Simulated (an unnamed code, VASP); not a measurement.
## Two plane-wave programs on Cs

```
Cs
1.0
     0.00000    5.55084    5.55084
     5.55084    0.00000    5.55084
     5.55084    5.55084    0.00000
Cs
2
Direct
  0.50000 0.50000 0.50000
  0.75000 0.75000 0.75000
```

Alike in both runs: task relaxation of cell and atoms; functional PBEsol; k mesh 10 × 10 × 10; occupations gaussian, width 0.1 eV; no spin polarisation.

```csv
,VASP,unnamed code
version,VASP 6.6.1,unnamed code
potentials or method,"VASP PAW PBE potentials, release 64 (Cs_sv)","scalar-relativistic, plane waves, PAW"
plane-wave cutoff (eV),600,420
valence electrons in the cell,18,18
```

```tsv
	VASP	unnamed code	unnamed code less VASP
gap on the k mesh at the Fermi level, each at its own relaxed structure (eV)	none	none	-
relaxed volume (Å³/atom)	171.03	171.03	0.000
relaxed length of the cell vector where the two differ most in proportion (Å)	7.850	7.850	0.0000
```

VASP's potentials were made for PBE, not for PBEsol. A gap of «none» marks a metal or a gap that the smearing closes.

Neither program's run includes spin-orbit coupling. Noted on VASP's run: the relaxation stopped at its first step, so nothing moved.
